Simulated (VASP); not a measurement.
Cr, 2 atoms in the cell. It takes space group Im-3m (No. 229, cubic). The conventional cell has a = 2.902 Å, b = 2.902 Å, c = 2.902 Å, α = 90.00°, β = 90.00°, γ = 90.00°. Within 3.3 Å of Cr (site symmetry m-3m) lie 14 Cr at 2.51 to 2.90 Å. 

| Property | Result |
| --- | --- |
| Program | VASP 6.6.1 |
| Task | single point |
| Functional | BLYP |
| Potentials or basis | VASP PAW PBE potentials, release 64 (Cr_pv) |
| Cutoff | 500 eV |
| k mesh | 6 × 6 × 6 |
| Occupations | fermi-dirac, width 0.1 eV |
| Spin | collinear spin, antiferromagnetic start |
| Starting moments | [1.164, -1.164] μB |
| Dipole correction | no |
| Further INCAR settings | ALGO = Normal; EDIFF = 1e-06; NBANDS = 23 |

Potentials or basis: VASP PAW PBE potentials, release 64 (Cr_pv).

Run with:

```sh
$ cat potpaw_PBE.64/Cr_pv/POTCAR > POTCAR
$ mpirun -np 1 vasp_std > vasp.out
```

Hardware: 1 thread of Intel Xeon 8481C, on a shared host.

**Question.** How long does it take, and how much memory?

**Answer.** Run time: 40 s on 1 thread of Intel Xeon 8481C, with other jobs on the host, peak memory 0.15 GiB. Counts: scf iterations 16, k points 20.
